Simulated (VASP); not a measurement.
Write the native input for VASP 6.6.1 that does the following.

```yaml
Task: relaxation of the atoms
Functional: PBE
Potentials_or_basis: VASP PAW PBE potentials, release 64 (H)
Cutoff: 450 eV
k_mesh: 1 × 1 × 1
Occupations: gaussian, width 0.05 eV
Spin: no spin polarisation
Dipole_correction: no
Further_INCAR_settings: ALGO = Normal; EDIFF = 1e-07; NELMDL = -8; IBRION = 2; EDIFFG = -0.03; NSW = 60
```

The structure of H2 lies in POSCAR:

```
H
1.0
    9.0000000000      0.0000000000      0.0000000000
    0.0000000000      9.5000000000      0.0000000000
    0.0000000000      0.0000000000     10.0000000000
H
2
Direct
    0.5000000000      0.5000000000      0.4625000000
    0.5000000000      0.5000000000      0.5375000000
```

The input as run:

INCAR

```
SYSTEM = H
ALGO     = Normal         ! electronic algorithm
EDIFF    = 1E-7           ! SCF threshold, eV
EDIFFG   = -0.03          ! ionic threshold
ENCUT    = 450            ! plane-wave cutoff, eV
GGA      = PE             ! functional
GGA_COMPAT= .FALSE.      
IBRION   = 2              ! ionic algorithm
ISIF     = 2              ! what is computed and relaxed
ISMEAR   = 0              ! smearing method
LASPH    = .TRUE.         ! aspherical terms in the spheres
LCHARG   = .FALSE.        ! write CHGCAR
LREAL    = .FALSE.        ! projectors in reciprocal space
LWAVE    = .FALSE.        ! write WAVECAR
NELM     = 120            ! most SCF steps
NELMDL   = -8           
NELMIN   = 4            
NSW      = 60             ! ionic steps
PREC     = Accurate       ! precision mode
SIGMA    = 0.05           ! smearing width, eV
```

KPOINTS

```
k-points
0
G
  1 1 1
  0 0 0
```

Potentials or basis: VASP PAW PBE potentials, release 64 (H).

Run with:

```sh
$ cat potpaw_PBE.64/H/POTCAR > POTCAR
$ mpirun -np 1 vasp_gam > vasp.out
```

Results of the run:

```
Largest force after relaxing    : 0.009 eV/Å
Gap between the frontier levels : 10.12 eV
```

Caveat: the relaxation stopped at its first step, so nothing moved.

It took 42 s on 1 thread of Intel(R) Xeon(R) Processor (Emerald Rapids), on a shared host, peak memory 0.57 GiB.
